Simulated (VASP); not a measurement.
The system is HfSi3O8.

```
Hf Si O
1.0
     4.34959    0.00000    0.00000
     0.00000    4.37386    0.00000
     0.00000    0.00000    4.53619
Hf Si O
1 3 8
Direct
  0.26748 0.24144 0.03301
  0.26748 0.74144 0.46699
  0.73252 0.24144 0.53301
  0.73252 0.74144 0.96699
  0.07135 0.37927 0.36787
  0.07135 0.87927 0.13213
  0.46012 0.49229 0.73395
  0.46012 0.99229 0.76605
  0.53988 0.99229 0.26605
  0.53988 0.49229 0.23395
  0.92865 0.37927 0.86787
  0.92865 0.87927 0.63213
```

```yaml
Program: VASP 6.6.1
Task: relaxation of cell and atoms
Functional: PBE
Potentials_or_basis: VASP PAW PBE potentials, release 64 (Hf_pv, Si, O)
Cutoff: 600 eV
k_mesh: 6 × 6 × 6
Occupations: fermi-dirac, width 0.02 eV
Spin: no spin polarisation
```

At the start: pressure 89.3 GPa; volume 7.19 Å³/atom.

Task: Where does the relaxation end?

Result: Over 61 steps the energy falls by 989.4 meV/atom and the volume is 8.92 Å³/atom (+24.1 %); space group P1 (No. 1, to 0.1 Å) before, P2 (No. 3, to 0.1 Å).

The path:
| step | energy change (eV) | largest force (eV/Å) | pressure (GPa) | volume (Å³) |
| --- | --- | --- | --- | --- |
| 1 | 0.0000 | 10.0602 | 89.29 | 86.30 |
| 3 | -6.3347 | 3.8470 | -3.80 | 104.97 |
| 5 | -6.5875 | 2.8872 | 7.65 | 100.63 |
| 7 | -7.6070 | 2.4132 | -10.39 | 108.46 |
| 9 | -9.3295 | 2.6387 | 7.93 | 104.12 |
| 11 | -10.2957 | 3.4593 | 5.32 | 105.92 |
| 13 | -11.1172 | 1.6164 | -7.51 | 109.91 |
| 15 | -11.4742 | 1.5131 | 0.68 | 106.89 |
| 17 | -11.6527 | 0.7531 | 2.46 | 106.17 |
| 19 | -11.7118 | 0.5469 | -1.14 | 107.37 |
| 21 | -11.7515 | 0.5730 | -0.28 | 107.09 |
| 23 | -11.7974 | 0.5414 | 1.50 | 106.41 |
| 25 | -11.8298 | 0.3687 | -0.40 | 107.17 |
| 27 | -11.8468 | 0.2720 | -0.17 | 107.19 |
| 29 | -11.8592 | 0.1858 | 0.18 | 107.04 |
| 31 | -11.8662 | 0.1468 | -0.06 | 107.13 |
| 33 | -11.8691 | 0.1087 | -0.01 | 107.12 |
| 35 | -11.8704 | 0.0941 | -0.04 | 107.11 |
| 37 | -11.8711 | 0.0543 | 0.05 | 107.06 |
| 39 | -11.8713 | 0.0326 | -0.06 | 107.08 |
| 41 | -11.8715 | 0.0288 | 0.06 | 107.04 |
| 43 | -11.8717 | 0.0359 | -0.07 | 107.08 |
| 45 | -11.8718 | 0.0200 | -0.03 | 107.07 |
| 47 | -11.8720 | 0.0211 | 0.03 | 107.04 |
| 49 | -11.8721 | 0.0188 | 0.03 | 107.04 |
| 51 | -11.8722 | 0.0142 | -0.01 | 107.06 |
| 53 | -11.8723 | 0.0145 | 0.02 | 107.05 |
| 55 | -11.8723 | 0.0104 | -0.02 | 107.07 |
| 57 | -11.8724 | 0.0086 | 0.03 | 107.05 |
| 59 | -11.8724 | 0.0052 | 0.00 | 107.06 |
| 61 | -11.8724 | 0.0047 | -0.01 | 107.07 |

Final structure:
```cif
data_structure
_symmetry_space_group_name_H-M 'P 1'
_symmetry_Int_Tables_number 1
_cell_length_a 4.4017
_cell_length_b 4.7419
_cell_length_c 5.1434
_cell_angle_alpha 89.986
_cell_angle_beta 89.990
_cell_angle_gamma 94.207
_cell_volume 107.07
loop_
_atom_site_label
_atom_site_type_symbol
_atom_site_fract_x
_atom_site_fract_y
_atom_site_fract_z
_atom_site_occupancy
Hf1 Hf 0.25010 0.20454 0.04638 1
Si1 Si 0.25001 0.70436 0.41192 1
Si2 Si 0.74999 0.20425 0.58653 1
Si3 Si 0.75002 0.70434 0.90212 1
O1 O 0.01273 0.37713 0.38038 1
O2 O 0.01301 0.83926 0.14760 1
O3 O 0.49773 0.52150 0.64561 1
O4 O 0.56819 0.00798 0.85290 1
O5 O 0.48720 0.03161 0.38039 1
O6 O 0.48736 0.56947 0.14796 1
O7 O 0.93165 0.40054 0.85292 1
O8 O 0.00201 0.88701 0.64528 1
```

Caveat: the volume moved by over 15 % at a fixed basis, so the end points are rough.

The PBE cell relaxation behind this (12 atoms in its input) took 39 min on 4 MPI ranks of Intel Xeon 6975P-C (Granite Rapids). Command: `mpirun -np 4 vasp_std > vasp.out`. The host was shared, so the time is rough.
